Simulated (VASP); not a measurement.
Here is a VASP 6.6.1 calculation.

File INCAR:

```
PREC = Accurate
ENCUT = 600
EDIFF = 1E-8
ISMEAR = 0
SIGMA = 0.01
LREAL = F
LASPH = T
NELM = 80
ALGO = Normal
ISIF = 3
LWAVE = F
LCHARG = T
GGA = PE
IBRION = 6
NFREE = 2
POTIM = 0.015
NSW = 1
```

KPOINTS

```
Automatic mesh
0
Gamma
  12 12 12
```

POSCAR

```
InSb
1.0
    0.0000000000      2.9211815904      2.9211815904
    2.9211815904      0.0000000000      2.9211815904
    2.9211815904      2.9211815904      0.0000000000
In Sb
1 1
Direct
    0.0000000000      0.0000000000      0.0000000000
    0.7500000000      0.7500000000      0.7500000000
```

Potentials or basis: VASP PAW PBE potentials, release 64 (In_d, Sb).

The run is started by

```console
$ cat potpaw_PBE.64/In_d/POTCAR potpaw_PBE.64/Sb/POTCAR > POTCAR
$ mpirun -np 1 vasp_std > vasp.out
```

Question: What does it give for the elastic constants C11, C12, C44?

Answer: 173, 173, 3 GPa.

Question: Estimate the Voigt bulk modulus.

Answer: 173 GPa.

Question: Predict the highest phonon frequency at Γ, LO-TO splitting left out.

Answer: 266 cm⁻¹.

Phonon frequencies in cm⁻¹ (negative: imaginary):
```tsv
q point	frequencies
(0.000, 0.000, 0.000)	0 0 0 266 266 266
```

Pressure term: the cell is under a pressure of 34.9 GPa, the mean of the first three numbers on the first "in kB" line of OUTCAR. By the convention of its IBRION = 6 tables, VASP leaves the pressure out of the nine constants of the upper-left block (C11, C12, …, C33). The slopes of stress against strain, which give the moduli and decide stability, include it. So 34.9 GPa was added to those nine, and the others, such as C44, are unchanged. That makes C11 173 GPa in place of 138, and the Voigt bulk modulus 173 GPa in place of 138.

Caveat: the cell is under stress, which shifts elastic constants; the elastic tensor has a negative eigenvalue, so either the cell is unstable as it stands or the mesh is too thin.

Timing: the PBE elastic-constant run behind this (2 atoms in its input) took 24 min of wall time on one MPI rank of Intel Xeon 6975P-C (Granite Rapids). The host was shared, so the time is rough.
